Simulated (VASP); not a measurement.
A run of VASP 6.6.1 is set up as follows.

Contents of INCAR:

```
SYSTEM = WC
PREC     = Accurate       ! precision mode
ENCUT    = 1300           ! plane-wave cutoff, eV
EDIFF    = 1E-6           ! SCF threshold, eV
ISMEAR   = 0              ! smearing method
SIGMA    = 0.15           ! smearing width, eV
LREAL    = .FALSE.        ! projectors in reciprocal space
LASPH    = .TRUE.         ! aspherical terms in the spheres
NELM     = 120            ! most SCF steps
ALGO     = Normal         ! electronic algorithm
ISIF     = 2              ! what is computed and relaxed
LWAVE    = .FALSE.        ! write WAVECAR
LCHARG   = .TRUE.         ! write CHGCAR
GGA      = PS             ! functional
LELF     = .TRUE.         ! ELF
LVHAR    = .TRUE.       
NBANDS   = 16             ! bands
GGA_COMPAT= .FALSE.
```

File KPOINTS:

```
Automatic mesh
0
G
  18 18 16
  0 0 0
```

The input POSCAR:

```
WC
1.0
    2.9005014360      0.0000000000      0.0000000000
   -1.4502507180      2.5119079273      0.0000000000
    0.0000000000      0.0000000000      2.8290000000
W C
1 1
Direct
    0.0000000000      0.0000000000      0.0000000000
    0.6666666667      0.3333333333      0.4734888653
```

Potentials or basis: VASP PAW PBE potentials, release 64 (W_sv, C_h).

Launch:

```sh
$ cat potpaw_PBE.64/W_sv/POTCAR potpaw_PBE.64/C_h/POTCAR > POTCAR
$ mpirun -np 1 vasp_std > vasp.out
```

(1) What does it give for the largest force?

(2) Predict the pressure.

## Answers

(1) 1.097 eV/Å.

(2) 1.7 GPa.

Caveat: the cell differs from its parent crystal (all C atoms moved +0.075 Å, as atom 2 towards its neighbour atom 2 (C) at 2.829 Å); the PAW data sets were made with another functional, which shifts forces and pressure a little.

Run time: the PBEsol single point behind this (2 atoms in its input) took 3.5 min (wall time) on one MPI rank of Intel Xeon 6975P-C (Granite Rapids). The host was shared with other jobs, which can slow a run.
